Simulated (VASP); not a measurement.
# CsH (P6_3/mmc) in VASP: further runs

Aim: see how the results for CsH move with the level of theory and the settings. Levels: PBE+D3(BJ), PBE. Tasks: single point.

All numbers are computed with VASP 6.6.1; they aren't measurements. Logs are shortened: lines on timing, memory, paths and dates and some standing lists are left out, and cuts for length are marked.

## 1. The cell of the first run

It takes space group P6_3/mmc (No. 194, hexagonal). The conventional cell has a = 4.368 Å, b = 4.368 Å, c = 7.849 Å, α = 90.00°, β = 90.00°, γ = 120.00°. Within 4.2 Å of Cs (site symmetry -3m) lie 6 H at 3.20 Å and 2 Cs at 3.92 Å. Within 4.2 Å of H (site symmetry -6m2) lie 6 Cs at 3.20 Å.

## 2. Single point, PBE+D3(BJ)

The input, INCAR:

```
SYSTEM = CsH
PREC     = Accurate       ! precision mode
ENCUT    = 500            ! plane-wave cutoff, eV
EDIFF    = 1E-6           ! SCF threshold, eV
ISMEAR   = 0              ! smearing method
SIGMA    = 0.01           ! smearing width, eV
LREAL    = .False.        ! projectors in reciprocal space
LASPH    = .True.         ! aspherical terms in the spheres
NELM     = 120            ! most SCF steps
ALGO     = Normal         ! electronic algorithm
ISIF     = 2              ! what is computed and relaxed
LWAVE    = .False.        ! write WAVECAR
LCHARG   = .False.        ! write CHGCAR
GGA      = PE             ! functional
IVDW     = 12             ! dispersion correction
NBANDS   = 18             ! bands
GGA_COMPAT= .False.
```

The input, KPOINTS:

```
Automatic mesh
0
Gamma
  6 6 2
  0 0 0
```

The input, POSCAR:

```
CsH
1.0
    4.3682284934      0.0000000000      0.0000000000
   -2.1841142467      3.7829968448      0.0000000000
    0.0000000000      0.0000000000      7.8490599894
Cs H
2 2
Direct
    0.0000000000      0.0000000000      0.0000000000
    0.0000000000      0.0000000000      0.5000000000
    0.3333333333      0.6666666667      0.2500000000
    0.6666666667      0.3333333333      0.7500000000
```

Potentials or basis: VASP PAW PBE potentials, release 64 (Cs_sv, H).

On the command line:

```bash
$ cat potpaw_PBE.64/Cs_sv/POTCAR potpaw_PBE.64/H/POTCAR > POTCAR
$ mpirun -np 1 vasp_std > vasp.out
```

OUTCAR:

```text
SYSTEM = CsH
   PREC = Accurate
   ENCUT = 500
   EDIFF = 1E-6
   ISMEAR = 0
   LREAL = .False.
   LASPH = .True.
   NELM = 120
   ISIF = 2
   GGA = PE
   IVDW = 12
 IVDW          = 12

 ion  position               nearest neighbor table
   1  0.000  0.000  0.000-
   2  0.000  0.000  0.500-
   3  0.333  0.667  0.250-
   4  0.667  0.333  0.750-

  LATTYP: Found a hexagonal cell.
 ALAT       =     4.3682284934
 C/A-ratio  =     1.7968519736

  Lattice vectors:

 A1 = (   4.3682284934,   0.0000000000,   0.0000000000)
 A2 = (  -2.1841142467,   3.7829968448,   0.0000000000)
 A3 = (   0.0000000000,   0.0000000000,   7.8490599894)

Analysis of symmetry for initial positions (statically):
=====================================================================
 Subroutine PRICEL returns:
 Original cell was already a primitive cell.

 Routine SETGRP: Setting up the symmetry group for a
 hexagonal supercell.

 Subroutine GETGRP returns: Found 24 space group operations
 (whereof 12 operations were pure point group operations)
 out of a pool of 24 trial point group operations.

The static configuration has the point symmetry D_3d.
 The point group associated with its full space group is D_6h.

Analysis of symmetry for dynamics (positions and initial velocities):
=====================================================================
 Subroutine PRICEL returns:
 Original cell was already a primitive cell.

 Routine SETGRP: Setting up the symmetry group for a
 hexagonal supercell.

 Subroutine GETGRP returns: Found 24 space group operations
 (whereof 12 operations were pure point group operations)
 out of a pool of 24 trial point group operations.

The dynamic configuration has the point symmetry D_3d.
 The point group associated with its full space group is D_6h.

 Subroutine INISYM returns: Found 24 space group operations
 (whereof 12 operations are pure point group operations),
 and found     1 'primitive' translations

----------------------------------------------------------------------------------------

                                     Primitive cell

  volume of cell :     129.7057

  direct lattice vectors                    reciprocal lattice vectors
     4.368228493  0.000000000  0.000000000     0.228925754  0.132170345  0.000000000
    -2.184114247  3.782996845  0.000000000     0.000000000  0.264340691  0.000000000
     0.000000000  0.000000000  7.849059989     0.000000000  0.000000000  0.127403791

  length of vectors
     4.368228493  4.368228493  7.849059989     0.264340691  0.264340691  0.127403791

  position of ions in fractional coordinates (direct lattice)
     0.000000000  0.000000000  0.000000000
     0.000000000  0.000000000  0.500000000
     0.333333333  0.666666667  0.250000000
     0.666666667  0.333333333  0.750000000

  ion indices of the primitive-cell ions
   primitive index   ion index
                 1           1
                 2           2
                 3           3
                 4           4

----------------------------------------------------------------------------------------

 KPOINTS: Automatic mesh

Automatic generation of k-mesh.
 Grid dimensions read from file:
 generate k-points for:    6    6    2

 Generating k-lattice:

  Cartesian coordinates                     Fractional coordinates (reciprocal lattice)
     0.038154292  0.022028391  0.000000000     0.166666667  0.000000000  0.000000000
     0.000000000  0.044056782  0.000000000     0.000000000  0.166666667  0.000000000
     0.000000000  0.000000000  0.063701896     0.000000000  0.000000000  0.500000000

  Length of vectors
     0.044056782  0.044056782  0.063701896

  Shift w.r.t. Gamma in fractional coordinates (k-lattice)
     0.000000000  0.000000000  0.000000000

 Subroutine IBZKPT returns following result:
 ===========================================

 Found     14 irreducible k-points:

 Following reciprocal coordinates:
            Coordinates               Weight
  0.000000  0.000000  0.000000      1.000000
  0.166667 -0.000000  0.000000      6.000000
  0.333333  0.000000  0.000000      6.000000
  0.500000 -0.000000  0.000000      3.000000
  0.166667  0.166667  0.000000      6.000000
  0.333333  0.166667  0.000000     12.000000
  0.333333  0.333333  0.000000      2.000000
  0.000000  0.000000  0.500000      1.000000
  0.166667 -0.000000  0.500000      6.000000
  0.333333  0.000000  0.500000      6.000000
  0.500000 -0.000000  0.500000      3.000000
  0.166667  0.166667  0.500000      6.000000
  0.333333  0.166667  0.500000     12.000000
  0.333333  0.333333  0.500000      2.000000
   k-points           NKPTS =     14   k-points in BZ     NKDIM =     14   number of bands    NBANDS=     18
   number of dos      NEDOS =    301   number of ions     NIONS =      4
   total plane-waves  NPLWV =  61440
   dimension x,y,z NGX =    32 NGY =   32 NGZ =   60
   dimension x,y,z NGXF=    64 NGYF=   64 NGZF=  120
   ions per type =               2   2
   NGX,Y,Z   is equivalent  to a cutoff of  12.18, 12.18, 12.71 a.u.
   NGXF,Y,Z  is equivalent  to a cutoff of  24.36, 24.36, 25.42 a.u.
 SYSTEM =  CsH
   PREC   = accura    normal or accurate (medium, high low for compatibility)
   ISTART =      0    job   : 0-new  1-cont  2-samecut
   ICHARG =      2    charge: 1-file 2-atom 10-const
   ISPIN  =      1    spin polarized calculation?
   LNONCOLLINEAR =      F non collinear calculations
   LSORBIT =      F    spin-orbit coupling
   LASPH  =      T    aspherical Exc in radial PAW
   ENCUT  =  500.0 eV  36.75 Ry    6.06 a.u.   7.96  7.96 14.31*2*pi/ulx,y,z
   NELM   =    120;   NELMIN=  2; NELMDL= -5     # of ELM steps
   EDIFF  = 0.1E-05   stopping-criterion for ELM
   LREAL  =      F    real-space projection
   EDIFFG = 0.1E-04   stopping-criterion for IOM
   NSW    =      0    number of steps for IOM
   IBRION =     -1    ionic relax: 0-MD 1-quasi-New 2-CG
   NFREE  =      0    steps in history (QN), initial steepest desc. (CG)
   ISIF   =      2    stress and relaxation
   ISYM   =      2    0-nonsym 1-usesym 2-fastsym
   POTIM  = 0.5000    time-step for ionic-motion
   TEBEG  =    0.0;   TEEND  =   0.0 temperature during run
   PSTRESS=    0.0 pullay stress
   NELECT =      20.0000    total number of electrons
   NUPDOWN=      -1.0000    fix difference up-down
   EMIN   =  10.00;   EMAX   =-10.00  energy-range for DOS
   EFERMI =   0.00;   METHOD = LEGACY
   ISMEAR =     0;   SIGMA  =   0.01  broadening in eV -4-tet -1-fermi 0-gaus
   EFERMI_NEDOS =   21; number of points for ismear=-14 and -15
   IALGO  =     38    algorithm
   IMIX   =      4    mixing-type and parameters
     AMIX     =   0.40;   BMIX     =  1.00
     AMIX_MAG =   1.60;   BMIX_MAG =  1.00
  volume/ion in A,a.u.               =      32.43       218.82
  Fermi-wavevector in a.u.,A,eV,Ry     =   0.877873  1.658940 10.485487  0.770662
  Thomas-Fermi vector in A             =   1.997882
   LORBIT       =      0    0 simple, 1 ext, 2 COOP (PROOUT), +10 PAW based schemes
   GGA     = PE    functional components
   LHFCALC =     F    Hartree Fock is set to
   AEXX    =    0.0000 exact exchange contribution
   IVDW    =    12    specifies the selected vdW correction
   LEPSILON=     F    determine dielectric tensor
   LRPA    =     F    only Hartree local field effects (RPA)
 non-spin polarized calculation
 Gauss-broadening in eV      SIGMA  =   0.01
  energy-cutoff  :      500.00
  volume of cell :      129.71
 maximum number of plane-waves:      3342
 NGX is ok and might be reduce to    32
   NGX = 15   NGY = 15   NGZ = 29

 number of electron      19.9999997 magnetization

 Free energy of the ion-electron system (eV)
  ---------------------------------------------------
  ext. energy  EPLUGINS =         0.00000000
  ---------------------------------------------------
  free energy    TOTEN  =        -8.97392558 eV

  energy without entropy =       -8.97392558  energy(sigma->0) =       -8.97392558

 E-fermi :   0.1631     XC(G=0):  -7.2039

 val. band max:        0.1009539327   @ k =   0.5000  -0.0000   0.0000
 cond. band min:       2.3757389812   @ k =   0.5000  -0.0000   0.0000
 fundamental gap:      2.2747850485
 Fermi energy:         0.1630522007

 k-point     1 :       0.0000    0.0000    0.0000
  band No.  band energies     occupation
      1     -21.4715      2.00000
      2     -21.3547      2.00000
      3      -8.9329      2.00000
      4      -7.9360      2.00000
      5      -7.9360      2.00000
      6      -7.8098      2.00000
[... 10 lines left out ...]
     17       6.1495      0.00000
     18       6.1523      0.00000

 k-point     2 :       0.1667   -0.0000    0.0000
  band No.  band energies     occupation
      1     -21.4529      2.00000
      2     -21.3376      2.00000
      3      -8.8801      2.00000
      4      -8.1656      2.00000
      5      -7.9989      2.00000
      6      -7.9818      2.00000
[... 10 lines left out ...]
     17       5.8327      0.00000
     18       6.4349      0.00000

 k-point     3 :       0.3333    0.0000    0.0000
  band No.  band energies     occupation
      1     -21.4155      2.00000
      2     -21.3029      2.00000
      3      -8.7711      2.00000
      4      -8.5725      2.00000
      5      -8.3474      2.00000
      6      -8.0708      2.00000
[... 10 lines left out ...]
     17       6.8884      0.00000
     18       6.9409      0.00000

 k-point     4 :       0.5000   -0.0000    0.0000
  band No.  band energies     occupation
      1     -21.3965      2.00000
      2     -21.2854      2.00000
      3      -8.7657      2.00000
      4      -8.7051      2.00000
      5      -8.5094      2.00000
      6      -8.1140      2.00000
[... 10 lines left out ...]
     17       7.2526      0.00000
     18       7.9033      0.00000

 k-point     5 :       0.1667    0.1667    0.0000
  band No.  band energies     occupation
      1     -21.4249      2.00000
      2     -21.3117      2.00000
      3      -8.7983      2.00000
      4      -8.4369      2.00000
      5      -8.2297      2.00000
      6      -8.0955      2.00000
[... 10 lines left out ...]
     17       6.4921      0.00000
     18       7.1709      0.00000

 k-point     6 :       0.3333    0.1667    0.0000
  band No.  band energies     occupation
      1     -21.3965      2.00000
      2     -21.2854      2.00000
      3      -8.7156      2.00000
      4      -8.6572      2.00000
      5      -8.4248      2.00000
      6      -8.2355      2.00000
[... 97 lines left out ...]
 k-point    11 :       0.5000   -0.0000    0.5000
  band No.  band energies     occupation
      1     -21.3416      2.00000
      2     -21.3416      2.00000
      3      -8.6386      2.00000
      4      -8.6386      2.00000
      5      -8.1980      2.00000
      6      -8.1980      2.00000
[... 10 lines left out ...]
     17       6.5556      0.00000
     18       6.5556      0.00000

 k-point    12 :       0.1667    0.1667    0.5000
  band No.  band energies     occupation
      1     -21.3690      2.00000
      2     -21.3690      2.00000
      3      -8.3567      2.00000
      4      -8.3567      2.00000
      5      -8.2430      2.00000
      6      -8.2430      2.00000
[... 10 lines left out ...]
     17       6.1302      0.00000
     18       6.1302      0.00000

 k-point    13 :       0.3333    0.1667    0.5000
  band No.  band energies     occupation
      1     -21.3417      2.00000
      2     -21.3417      2.00000
      3      -8.5474      2.00000
      4      -8.5474      2.00000
      5      -8.1989      2.00000
      6      -8.1989      2.00000
[... 10 lines left out ...]
     17       6.0862      0.00000
     18       6.0862      0.00000

 k-point    14 :       0.3333    0.3333    0.5000
  band No.  band energies     occupation
      1     -21.3325      2.00000
      2     -21.3325      2.00000
      3      -8.4289      2.00000
      4      -8.4289      2.00000
      5      -8.3974      2.00000
      6      -8.3974      2.00000
[... 10 lines left out ...]
     17       5.8159      0.00000
     18       5.8159      0.00000

------------------------ aborting loop because EDIFF is reached ----------------------------------------

 Edisp (eV)   -0.43959

 E8    (eV) :    -0.2367

  FORCE on cell =-STRESS in cart. coord.  units (eV):
  Direction    XX          YY          ZZ          XY          YZ          ZX
  --------------------------------------------------------------------------------------
  -------------------------------------------------------------------------------------
  Total      -0.17087    -0.17087    -0.20681     0.00000     0.00000     0.00000
  in kB      -2.11066    -2.11066    -2.55458     0.00000     0.00000     0.00000
  external pressure =       -2.26 kB  Pullay stress =        0.00 kB

 VOLUME and BASIS-vectors are now :
 -----------------------------------------------------------------------------
  energy-cutoff  :      500.00
  volume of cell :      129.71
      direct lattice vectors                 reciprocal lattice vectors
     4.368228493  0.000000000  0.000000000     0.228925754  0.132170345  0.000000000
    -2.184114247  3.782996845  0.000000000     0.000000000  0.264340691  0.000000000
     0.000000000  0.000000000  7.849059989     0.000000000  0.000000000  0.127403791

 POSITION                                       TOTAL-FORCE (eV/Angst)
 -----------------------------------------------------------------------------------
      0.00000      0.00000      0.00000         0.000000      0.000000      0.000000
      0.00000      0.00000      3.92453         0.000000      0.000000      0.000000
     -0.00000      2.52200      1.96226        -0.000000     -0.000000      0.000000
      2.18411      1.26100      5.88679        -0.000000      0.000000      0.000000
 -----------------------------------------------------------------------------------
    total drift:                                0.000000     -0.000000      0.000000

  FREE ENERGIE OF THE ION-ELECTRON SYSTEM (eV)
  ---------------------------------------------------
  free  energy   TOTEN  =        -9.4135122650 eV

  energy  without entropy=       -9.4135122650  energy(sigma->0) =       -9.41351226
```

Wall time 26 s (1 thread of Intel Xeon 8481C, shared host); peak memory 0.24 GiB.

What came out:

```
Free energy                : -9.4135 eV
Pressure                   : -0.2 GPa
Band gap on the k mesh     : 2.27 eV
Dispersion energy per atom : -0.110 eV
```

Caveat: spin-orbit coupling is left out, which moves the levels of the heavy elements. A k mesh can miss the band edges.

## 3. Single point, PBE

The input, INCAR:

```
PREC = Accurate ; ENCUT = 500
EDIFF = 1E-6 ; ISMEAR = 1
SIGMA = 0.2 ; LREAL = F
LASPH = T ; NELM = 120
ALGO = Normal ; ISIF = 2
LWAVE = F ; LCHARG = F
GGA = PE ; NBANDS = 18
GGA_COMPAT = F
```

The input, KPOINTS:

```
Automatic mesh
0
Gamma
  6 6 2
```

POSCAR is that of step 2.

Potentials or basis: VASP PAW PBE potentials, release 64 (Cs_sv, H).

On the command line:

```bash
$ cat potpaw_PBE.64/Cs_sv/POTCAR potpaw_PBE.64/H/POTCAR > POTCAR
$ mpirun -np 1 vasp_std > vasp.out
```

It took 24 s on 1 thread of Intel Xeon 8481C, shared host; peak memory 0.24 GiB.

Results (log left out):

* Free energy: -8.9733 eV
* Pressure: 0.3 GPa
* Band gap on the k mesh: 2.27 eV

Levels at points of the mesh, in eV from the valence-band top:
```
           k point  band 8  band 9  band 10  band 11  band 12  band 13
(0.00, 0.00, 0.00)   -7.79   -1.69    -0.13     2.58     3.61     4.96
(0.50, 0.00, 0.00)   -7.70   -1.15     0.00     2.27     3.58     3.99
(0.00, 0.00, 0.50)   -7.97   -0.97    -0.97     3.57     3.57     5.34
(0.50, 0.00, 0.50)   -8.14   -0.61    -0.61     2.98     2.98     5.31
```

Caveat: spin-orbit coupling is left out, which moves the levels of the heavy elements.

## 4. Single point, PBE

The input, INCAR:

```
SYSTEM = CsH
PREC = Accurate
ENCUT = 500
EDIFF = 1E-6
ISMEAR = -1
SIGMA = 0.001
LREAL = .False.
LASPH = .True.
NELM = 120
ALGO = Normal
ISIF = 2
LWAVE = .False.
LCHARG = .True.
GGA = PE
LELF = .True.
LVHAR = .True.
NBANDS = 18
GGA_COMPAT = .False.
```

The input, KPOINTS:

```
Automatic mesh
0
Gamma
  6 6 2
  0 0 0
```

POSCAR is that of step 3.

On the command line:

```bash
$ cat potpaw_PBE.64/Cs_sv/POTCAR potpaw_PBE.64/H/POTCAR > POTCAR
$ mpirun -np 1 vasp_std > vasp.out
```

It took 38 s on 1 thread of Intel Xeon (Emerald Rapids), shared host; peak memory 0.24 GiB.

The run converged. Its results:

| Item | Value |
| --- | --- |
| Free energy | -8.9739 eV |
| Pressure | 0.3 GPa |
| Band gap on the k mesh | 2.27 eV |

Levels at points of the mesh, in eV from the valence-band top:
```tsv
k point	band 6	band 7	band 8	band 9	band 10	band 11	band 12	band 13	band 14	band 15
(0.00, 0.00, 0.00)	-7.91	-7.91	-7.79	-1.69	-0.13	2.58	3.61	4.96	4.96	5.86
(0.50, 0.00, 0.00)	-8.22	-8.07	-7.70	-1.15	0.00	2.27	3.58	3.99	4.97	5.47
(0.00, 0.00, 0.50)	-7.97	-7.97	-7.97	-0.97	-0.97	3.57	3.57	5.34	5.34	5.34
(0.50, 0.00, 0.50)	-8.30	-8.15	-8.15	-0.61	-0.61	2.98	2.98	5.31	5.31	5.98
```

Caveat: spin-orbit coupling is left out, which moves the levels of the heavy elements.

## 5. The runs side by side

```csv
level,smearing,gap on the mesh (eV),pressure (GPa)
PBE+D3(BJ),gaussian 0.01 eV,2.27,-0.2
PBE,methfessel-paxton 0.2 eV,2.27,0.3
PBE,fermi-dirac 0.001 eV,2.27,0.3
```

Alike in all rows: task single point; potentials or basis VASP PAW PBE potentials, release 64 (Cs_sv, H); no spin polarisation; cell as given; k mesh 6 × 6 × 2; cutoff (eV) 500.

On the cell as given the gap runs from 2.27 eV (PBE+D3(BJ)) to 2.27 eV (PBE). The pressure there spans -0.2 GPa (PBE+D3(BJ)) to 0.3 GPa (PBE); a positive pressure means that this level wants a larger cell, a negative one a smaller.

Caveats: spin-orbit coupling is left out, which moves the levels of the heavy elements.

Absolute energies hang on the potentials; compare differences alone.
